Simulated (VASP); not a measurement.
# FeO (Fm-3m) in VASP: single point with r2SCAN+D3(BJ)+U

Aim: the single point of FeO with r2SCAN+D3(BJ)+U.

All numbers are computed with VASP 6.6.1; they aren't measurements. Logs are shortened: lines on timing, memory, paths and dates and some standing lists are left out, and cuts for length are marked.

### Step 1. The cell of the first run

The structure is cubic, space group Fm-3m (No. 225). Conventional cell: a = 4.311 Å, b = 4.311 Å, c = 4.311 Å, α = 90.00°, β = 90.00°, γ = 90.00°. Fe (site symmetry m-3m) has 6 O at 2.16 Å within 2.9 Å. O (site symmetry m-3m) has 6 Fe at 2.16 Å within 2.9 Å.

### Step 2. Single point, r2SCAN+D3(BJ)+U, collinear spin, ferromagnetic start

The input, POSCAR:

```
FeO
1.0
    0.0000000000      2.1554000000      2.1554000000
    2.1554000000      0.0000000000      2.1554000000
    2.1554000000      2.1554000000      0.0000000000
Fe O
1 1
Direct
    0.0000000000      0.0000000000      0.0000000000
    0.5000000000      0.5000000000      0.5000000000
```

The input, INCAR.step1:

```
SYSTEM = FeO
PREC = Accurate
ENCUT = 660
ISMEAR = -1
SIGMA = 0.3
LREAL = .FALSE.
LASPH = .TRUE.
NELM = 200
ISPIN = 2
MAGMOM = 2.4 0
LMAXMIX = 4
LDAU = .TRUE.
LDAUTYPE = 2
LDAUL = 2 -1
LDAUU = 5 0
LDAUJ = 0 0
NBANDS = 18
ISYM = 0
GGA = PE
ALGO = Normal
EDIFF = 1E-5
LWAVE = .TRUE.
LCHARG = .FALSE.
GGA_COMPAT = .FALSE.
```

The input, INCAR.step2:

```
SYSTEM = FeO
PREC = Accurate
ENCUT = 660
EDIFF = 1E-6
ISMEAR = -1
SIGMA = 0.3
LREAL = .FALSE.
LASPH = .TRUE.
NELM = 200
ALGO = Normal
ISIF = 2
LWAVE = .FALSE.
LCHARG = .FALSE.
ISPIN = 2
MAGMOM = 2.4 0
LORBIT = 11
LMAXMIX = 4
LDAU = .TRUE.
LDAUTYPE = 2
LDAUL = 2 -1
LDAUU = 5 0
LDAUJ = 0 0
LDAUPRINT = 1
METAGGA = R2SCAN
LMIXTAU = .TRUE.
IVDW = 12
VDW_S6 = 1.0
VDW_S8 = 0.78981345
VDW_A1 = 0.49484001
VDW_A2 = 5.73083694
NBANDS = 18
ISYM = 0
ISTART = 1
GGA_COMPAT = .FALSE.
```

The input, KPOINTS:

```
Automatic mesh
0
Gamma
  7 7 7
  0.5 0.5 0.5
```

Potentials or basis: VASP PAW PBE potentials, release 64 (Fe, O).

The run is started by

```console
$ cat potpaw_PBE.64/Fe/POTCAR potpaw_PBE.64/O/POTCAR > POTCAR
$ cp INCAR.step1 INCAR
$ mpirun -np 1 vasp_std > vasp.out
$ cp INCAR.step2 INCAR
$ mpirun -np 1 vasp_std > vasp.out
```

OUTCAR:

```text
SYSTEM = FeO
   PREC = Accurate
   ENCUT = 660
   EDIFF = 1E-6
   ISMEAR = -1
   LREAL = .FALSE.
   LASPH = .TRUE.
   NELM = 200
   ISIF = 2
   ISPIN = 2
   LORBIT = 11
   METAGGA = R2SCAN
   IVDW = 12
   ISYM = 0
   ISTART = 1
 IVDW          = 12

 ion  position               nearest neighbor table
   1  0.000  0.000  0.000-   2 2.16   2 2.16   2 2.16   2 2.16   2 2.16   2 2.16
   2  0.500  0.500  0.500-   1 2.16   1 2.16   1 2.16   1 2.16   1 2.16   1 2.16

IMPORTANT INFORMATION: All symmetrisations will be switched off!
NOSYMM: (Re-)initialisation of all symmetry stuff for point group C_1.

----------------------------------------------------------------------------------------

                                     Primitive cell

  volume of cell :      20.0269

  direct lattice vectors                    reciprocal lattice vectors
     0.000000000  2.155400000  2.155400000    -0.231975503  0.231975503  0.231975503
     2.155400000  0.000000000  2.155400000     0.231975503 -0.231975503  0.231975503
     2.155400000  2.155400000  0.000000000     0.231975503  0.231975503 -0.231975503

  length of vectors
     3.048195912  3.048195912  3.048195912     0.401793358  0.401793358  0.401793358

  position of ions in fractional coordinates (direct lattice)
     0.000000000  0.000000000  0.000000000
     0.500000000  0.500000000  0.500000000

  ion indices of the primitive-cell ions
   primitive index   ion index
                 1           1
                 2           2

----------------------------------------------------------------------------------------

 KPOINTS: Automatic mesh

Automatic generation of k-mesh.
 Grid dimensions read from file:
 generate k-points for:    7    7    7

 Generating k-lattice:

  Cartesian coordinates                     Fractional coordinates (reciprocal lattice)
    -0.033139358  0.033139358  0.033139358     0.142857143  0.000000000  0.000000000
     0.033139358 -0.033139358  0.033139358     0.000000000  0.142857143  0.000000000
     0.033139358  0.033139358 -0.033139358     0.000000000  0.000000000  0.142857143

  Length of vectors
     0.057399051  0.057399051  0.057399051

  Shift w.r.t. Gamma in fractional coordinates (k-lattice)
     0.500000000  0.500000000  0.500000000

 Subroutine IBZKPT returns following result:
 ===========================================

 Found    688 irreducible k-points:

 Following reciprocal coordinates:
            Coordinates               Weight
  0.071429  0.071429  0.071429      2.000000
  0.071429  0.000000  0.000000      2.000000
  0.000000  0.000000 -0.071429      2.000000
  0.000000  0.071429  0.000000      2.000000
  0.214286  0.071429  0.071429      2.000000
  0.071429  0.214286  0.071429      2.000000
[... 16 lines left out ...]
  0.000000  0.285714 -0.071429      2.000000
  0.285714  0.000000 -0.071429      2.000000
 [... further k-points ...]
   k-points           NKPTS =    688   k-points in BZ     NKDIM =    688   number of bands    NBANDS=     18
   number of dos      NEDOS =    301   number of ions     NIONS =      2
   total plane-waves  NPLWV =  21952
   dimension x,y,z NGX =    28 NGY =   28 NGZ =   28
   dimension x,y,z NGXF=    56 NGYF=   56 NGZF=   56
   ions per type =               1   1
   NGX,Y,Z   is equivalent  to a cutoff of  15.27, 15.27, 15.27 a.u.
   NGXF,Y,Z  is equivalent  to a cutoff of  30.54, 30.54, 30.54 a.u.
 SYSTEM =  FeO
   PREC   = accura    normal or accurate (medium, high low for compatibility)
   ISTART =      1    job   : 0-new  1-cont  2-samecut
   ICHARG =      0    charge: 1-file 2-atom 10-const
   ISPIN  =      2    spin polarized calculation?
   LNONCOLLINEAR =      F non collinear calculations
   LSORBIT =      F    spin-orbit coupling
   LASPH  =      T    aspherical Exc in radial PAW
   ENCUT  =  660.0 eV  48.51 Ry    6.96 a.u.   6.39  6.39  6.39*2*pi/ulx,y,z
   NELM   =    200;   NELMIN=  2; NELMDL=  0     # of ELM steps
   EDIFF  = 0.1E-05   stopping-criterion for ELM
   LREAL  =      F    real-space projection
   EDIFFG = 0.1E-04   stopping-criterion for IOM
   NSW    =      0    number of steps for IOM
   IBRION =     -1    ionic relax: 0-MD 1-quasi-New 2-CG
   NFREE  =      0    steps in history (QN), initial steepest desc. (CG)
   ISIF   =      2    stress and relaxation
   ISYM   =      0    0-nonsym 1-usesym 2-fastsym
   POTIM  = 0.5000    time-step for ionic-motion
   TEBEG  =    0.0;   TEEND  =   0.0 temperature during run
   PSTRESS=    0.0 pullay stress
   NELECT =      14.0000    total number of electrons
   NUPDOWN=      -1.0000    fix difference up-down
   EMIN   =  10.00;   EMAX   =-10.00  energy-range for DOS
   EFERMI =   0.00;   METHOD = LEGACY
   ISMEAR =    -1;   SIGMA  =   0.30  broadening in eV -4-tet -1-fermi 0-gaus
   EFERMI_NEDOS =   21; number of points for ismear=-14 and -15
   IALGO  =     38    algorithm
   IMIX   =      4    mixing-type and parameters
     AMIX     =   0.40;   BMIX     =  1.00
     AMIX_MAG =   1.60;   BMIX_MAG =  1.00
  volume/ion in A,a.u.               =      10.01        67.57
  Fermi-wavevector in a.u.,A,eV,Ry     =   1.452935  2.745650 28.722187  2.111021
  Thomas-Fermi vector in A             =   2.570260
   LORBIT       =     11    0 simple, 1 ext, 2 COOP (PROOUT), +10 PAW based schemes
 LDA+U is selected, type is set to LDAUTYPE =  2
   angular momentum for each species LDAUL =     2   -1
   U (eV)           for each species LDAUU =   5.0  0.0
   J (eV)           for each species LDAUJ =   0.0  0.0
   METAGGA = R2SCAN    functional components
   LHFCALC =     F    Hartree Fock is set to
   AEXX    =    0.0000 exact exchange contribution
   IVDW    =    12    specifies the selected vdW correction
   LEPSILON=     F    determine dielectric tensor
   LRPA    =     F    only Hartree local field effects (RPA)
 spin polarized calculation
  energy-cutoff  :      660.00
  volume of cell :       20.03
 maximum number of plane-waves:       785
 NGX is ok and might be reduce to    28

atom =   1  type =  1  l = 2

 onsite density matrix

spin component  1

  0.9747  0.0001 -0.0000 -0.0000 -0.0000
  0.0001  0.9747 -0.0000 -0.0000  0.0000
 -0.0000 -0.0000  1.0241 -0.0000 -0.0000
 -0.0000 -0.0000 -0.0000  0.9744 -0.0000
 -0.0000  0.0000 -0.0000 -0.0000  1.0241

spin component  2

  0.3124 -0.0002  0.0000  0.0000  0.0000
 -0.0002  0.3124 -0.0000  0.0001  0.0000
  0.0000 -0.0000  0.0898  0.0000  0.0000
  0.0000  0.0001  0.0000  0.3132  0.0000
  0.0000  0.0000  0.0000  0.0000  0.0898

 occupancies and eigenvectors

  o =  0.0898  v =  0.0000  0.0000  0.0000  0.0000  0.0000 -0.0000  0.0000  0.9435 -0.0000 -0.3313      0.0000  0.0000  0.0000  0.0000  0.0000  0.0000  0.0000  0.0000  0.0000  0.0000
  o =  0.0898  v =  0.0000  0.0000  0.0000  0.0000  0.0000 -0.0000 -0.0000  0.3313 -0.0000  0.9435      0.0000  0.0000  0.0000  0.0000  0.0000  0.0000  0.0000  0.0000  0.0000  0.0000
  o =  0.3122  v =  0.0000  0.0000  0.0000  0.0000  0.0000 -0.6949 -0.7142 -0.0000  0.0842 -0.0000      0.0000  0.0000  0.0000  0.0000  0.0000  0.0000  0.0000  0.0000  0.0000  0.0000
  o =  0.3126  v =  0.0000  0.0000  0.0000  0.0000  0.0000  0.7180 -0.6827  0.0001  0.1354 -0.0000      0.0000  0.0000  0.0000  0.0000  0.0000  0.0000  0.0000  0.0000  0.0000  0.0000
  o =  0.3132  v =  0.0000  0.0000  0.0000  0.0000  0.0000  0.0392 -0.1546 -0.0000 -0.9872 -0.0000      0.0000  0.0000  0.0000  0.0000  0.0000  0.0000  0.0000  0.0000  0.0000  0.0000
  o =  0.9744  v =  0.1172  0.0432  0.0003  0.9922  0.0005  0.0000  0.0000  0.0000  0.0000  0.0000      0.0000  0.0000  0.0000  0.0000  0.0000  0.0000  0.0000  0.0000  0.0000  0.0000
  o =  0.9746  v = -0.6589  0.7508 -0.0001  0.0452 -0.0003  0.0000  0.0000  0.0000  0.0000  0.0000      0.0000  0.0000  0.0000  0.0000  0.0000  0.0000  0.0000  0.0000  0.0000  0.0000
  o =  0.9747  v = -0.7430 -0.6591 -0.0003  0.1164  0.0003  0.0000  0.0000  0.0000  0.0000  0.0000      0.0000  0.0000  0.0000  0.0000  0.0000  0.0000  0.0000  0.0000  0.0000  0.0000
  o =  1.0241  v = -0.0003  0.0000  0.8826 -0.0004  0.4702  0.0000  0.0000  0.0000  0.0000  0.0000      0.0000  0.0000  0.0000  0.0000  0.0000  0.0000  0.0000  0.0000  0.0000  0.0000
  o =  1.0241  v =  0.0001  0.0004 -0.4702 -0.0003  0.8826  0.0000  0.0000  0.0000  0.0000  0.0000      0.0000  0.0000  0.0000  0.0000  0.0000  0.0000  0.0000  0.0000  0.0000  0.0000

 number of electron      14.0000000 magnetization       4.0103604

 Free energy of the ion-electron system (eV)
  ---------------------------------------------------
  ext. energy  EPLUGINS =         0.00000000
  ---------------------------------------------------
  free energy    TOTEN  =       -20.69182115 eV

  energy without entropy =      -20.34474335  energy(sigma->0) =      -20.51828225

 E-fermi :   7.1057     XC(G=0): -12.7566

 val. band max:        7.0721831554   @ k =   0.1429   0.3571   0.1429
 cond. band min:       7.1307803699   @ k =   0.2857  -0.3571   0.2857
 fundamental gap:      0.0585972145
 Fermi energy:         7.1057002659

 spin component 1

 k-point     1 :       0.0714    0.0714    0.0714
  band No.  band energies     occupation
      1     -15.4717      1.00000
      2      -1.1674      1.00000
      3      -1.1672      1.00000
      4      -0.8685      1.00000
      5      -0.7838      1.00000
      6      -0.7830      1.00000
[... 10 lines left out ...]
     17      27.7425      0.00000
     18      29.2782      0.00000

 k-point     2 :       0.0714    0.0000    0.0000
  band No.  band energies     occupation
      1     -15.4717      1.00000
      2      -1.1674      1.00000
      3      -1.1673      1.00000
      4      -0.8679      1.00000
      5      -0.7853      1.00000
      6      -0.7822      1.00000
[... 10 lines left out ...]
     17      27.7426      0.00000
     18      29.2780      0.00000
[... 442 lines left out ...]
 k-point    24 :       0.2857    0.0000   -0.0714
  band No.  band energies     occupation
      1     -14.7610      1.00000
      2      -2.5709      1.00000
      3      -2.3898      1.00000
      4      -2.0053      1.00000
      5      -0.4223      1.00000
      6      -0.3612      1.00000
[... 10 lines left out ...]
     17      32.4189      0.00000
     18      33.9196      0.00000

 [... further k-points ...]

 spin component 2

 k-point     1 :       0.0714    0.0714    0.0714
  band No.  band energies     occupation
      1     -15.1330      1.00000
      2       2.3500      1.00000
      3       2.6453      1.00000
      4       2.6453      1.00000
      5       6.5817      0.85153
      6       6.5927      0.84682
[... 10 lines left out ...]
     17      30.3438      0.00000
     18      34.4826      0.00000

 k-point     2 :       0.0714    0.0000    0.0000
  band No.  band energies     occupation
      1     -15.1330      1.00000
      2       2.3500      1.00000
      3       2.6453      1.00000
      4       2.6454      1.00000
      5       6.5814      0.85167
      6       6.5905      0.84778
[... 10 lines left out ...]
     17      30.3437      0.00000
     18      34.4825      0.00000
[... 442 lines left out ...]
 k-point    24 :       0.2857    0.0000   -0.0714
  band No.  band energies     occupation
      1     -14.3978      1.00000
      2      -0.7783      1.00000
      3       1.5984      1.00000
      4       1.6816      1.00000
      5       7.1494      0.46367
      6       7.2406      0.38941
[... 10 lines left out ...]
     17      34.1820      0.00000
     18      36.1905      0.00000

 [... further k-points ...]

------------------------ aborting loop because EDIFF is reached ----------------------------------------

 Edisp (eV)   -0.18894

 E8    (eV) :    -0.0560

  FORCE on cell =-STRESS in cart. coord.  units (eV):
  Direction    XX          YY          ZZ          XY          YZ          ZX
  --------------------------------------------------------------------------------------
  -------------------------------------------------------------------------------------
  Total      -0.71431    -0.70767    -0.71414    -0.00062    -0.00056     0.00207
  in kB     -57.14552   -56.61411   -57.13202    -0.04927    -0.04503     0.16598
  external pressure =      -56.96 kB  Pullay stress =        0.00 kB

 VOLUME and BASIS-vectors are now :
 -----------------------------------------------------------------------------
  energy-cutoff  :      660.00
  volume of cell :       20.03
      direct lattice vectors                 reciprocal lattice vectors
     0.000000000  2.155400000  2.155400000    -0.231975503  0.231975503  0.231975503
     2.155400000  0.000000000  2.155400000     0.231975503 -0.231975503  0.231975503
     2.155400000  2.155400000  0.000000000     0.231975503  0.231975503 -0.231975503

 POSITION                                       TOTAL-FORCE (eV/Angst)
 -----------------------------------------------------------------------------------
      0.00000      0.00000      0.00000         0.000022      0.000000      0.000000
      2.15540      2.15540      2.15540        -0.000022     -0.000000     -0.000000
 -----------------------------------------------------------------------------------
    total drift:                                0.000000      0.000000      0.000000

  FREE ENERGIE OF THE ION-ELECTRON SYSTEM (eV)
  ---------------------------------------------------
  free  energy   TOTEN  =       -20.8807616740 eV

  energy  without entropy=      -20.5336838755  energy(sigma->0) =      -20.70722277

 total charge

# of ion       s       p       d       tot
------------------------------------------
    1        0.286   0.368   6.067   6.721
    2        1.551   3.505   0.000   5.056
--------------------------------------------------
tot          1.837   3.873   6.067  11.777

 magnetization (x)

# of ion       s       p       d       tot
------------------------------------------
    1        0.031   0.019   3.849   3.898
    2        0.021   0.144   0.000   0.165
--------------------------------------------------
tot          0.052   0.163   3.849   4.063
```

Run time: 72 min. Hardware: 1 thread of Oxide Virtual Turin-like, shared host; peak memory 0.59 GiB.

What came out:

- Free energy: -20.8808 eV
- Pressure: -5.7 GPa
- Band gap on the k mesh: zero (filled and empty bands overlap)
- Net moment: 4.01 μB per cell
- Site moments: Fe +3.90; O +0.17 μB
- Valence electrons inside the program's atomic spheres: Fe 6.72; O 5.06
- Dispersion energy per atom: -0.094 eV

Levels at points of the mesh, in eV from the Fermi level:
Spin up:
| k point | band 6 | band 7 | band 8 | band 9 | band 10 | band 11 | band 12 | band 13 |
| --- | --- | --- | --- | --- | --- | --- | --- | --- |
| (0.50, 0.50, 0.50) | -7.28 | -5.92 | -2.86 | -2.86 | 3.59 | 8.06 | 12.17 | 12.17 |
| (0.50, 0.00, 0.00) | -7.28 | -5.92 | -2.86 | -2.86 | 3.59 | 8.06 | 12.17 | 12.17 |
| (0.00, 0.00, 0.50) | -7.28 | -5.92 | -2.86 | -2.86 | 3.59 | 8.06 | 12.17 | 12.17 |
| (0.00, 0.50, 0.00) | -7.28 | -5.92 | -2.86 | -2.86 | 3.59 | 8.06 | 12.17 | 12.17 |
Spin down:
```csv
k point,band 1,band 2,band 3,band 4,band 5,band 6,band 7,band 8,band 9,band 10
"(0.50, 0.50, 0.50)",-21.12,-9.08,-5.77,-5.77,0.63,0.63,0.72,4.19,4.23,4.23
"(0.50, 0.00, 0.00)",-21.12,-9.08,-5.77,-5.77,0.63,0.64,0.72,4.19,4.23,4.23
"(0.00, 0.00, 0.50)",-21.12,-9.08,-5.77,-5.77,0.63,0.64,0.71,4.19,4.23,4.23
"(0.00, 0.50, 0.00)",-21.12,-9.08,-5.77,-5.77,0.63,0.63,0.72,4.19,4.23,4.23
```

Eigenvalues of the final occupation matrices:
| site | spin | trace | eigenvalues |
| --- | --- | --- | --- |
| site 1 d | 1 | 4.97 | 0.97 0.97 0.97 1.02 1.02 |
| site 1 d | 2 | 1.12 | 0.09 0.09 0.31 0.31 0.31 |

Caveat: the k points lie up to 0.36 Å⁻¹ apart, too coarse for converged energies and pressures of a metal; three body term missing; so wide a smearing shifts energies and pressures; the PAW data sets were made with another functional, which shifts forces and pressure a little; a cell with one magnetic atom can't hold antiferromagnetic order, which such compounds often take. The state reached can hang on the start; a lower one may exist.

The gap in the log of VASP goes by the Fermi energy; the results here count the filled bands.